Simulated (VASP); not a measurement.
Wanted: the native input for a VASP 6.6.1 run.

```yaml
Task: single point
Functional: PBEsol
Potentials_or_basis: VASP PAW PBE potentials, release 64 (Mg, F)
Cutoff: 600 eV
k_mesh: 6 × 6 × 8
Occupations: gaussian, width 0.02 eV
Spin: no spin polarisation
Dipole_correction: no
Further_INCAR_settings: ALGO = Normal; EDIFF = 1e-06; NBANDS = 25
```

The structure of MgF2 lies in POSCAR:

```
MgF2
1.0
    4.6397402568      0.0000000000      0.0000000000
    0.0000000000      4.6397402568      0.0000000000
    0.0000000000      0.0000000000      3.0634205406
Mg F
2 4
Direct
    0.0000000000      0.0000000000      0.0000000000
    0.5000000000      0.5000000000      0.5000000000
    0.3034002718      0.3034002718      0.0000000000
    0.6965997282      0.6965997282      0.0000000000
    0.1965997282      0.8034002718      0.5000000000
    0.8034002718      0.1965997282      0.5000000000
```

These files were run (other wordings do the same):

INCAR

```
SYSTEM = MgF2
ALGO = Normal
EDIFF = 1E-6
ENCUT = 600
GGA = PS
GGA_COMPAT = .FALSE.
ISIF = 2
ISMEAR = 0
LASPH = .TRUE.
LCHARG = .TRUE.
LELF = .TRUE.
LREAL = .FALSE.
LVHAR = .TRUE.
LWAVE = .FALSE.
NBANDS = 25
NELM = 120
PREC = Accurate
SIGMA = 0.02
```

KPOINTS

```
k-points
0
G
  6 6 8
  0 0 0
```

Potentials or basis: VASP PAW PBE potentials, release 64 (Mg, F).

Run with:

```console
$ cat potpaw_PBE.64/Mg/POTCAR potpaw_PBE.64/F/POTCAR > POTCAR
$ mpirun -np 1 vasp_std > vasp.out
```

Results of the run:

The pressure is -1.0 GPa. The band gap on the k mesh is 6.86 eV.

Caveat: the PAW data sets were made with another functional, which shifts forces and pressure a little.

Run time: 61 s on 1 thread of AMD EPYC 7R43 64-Core Processor (Zen 3), on a shared host, peak memory 0.2 GiB.
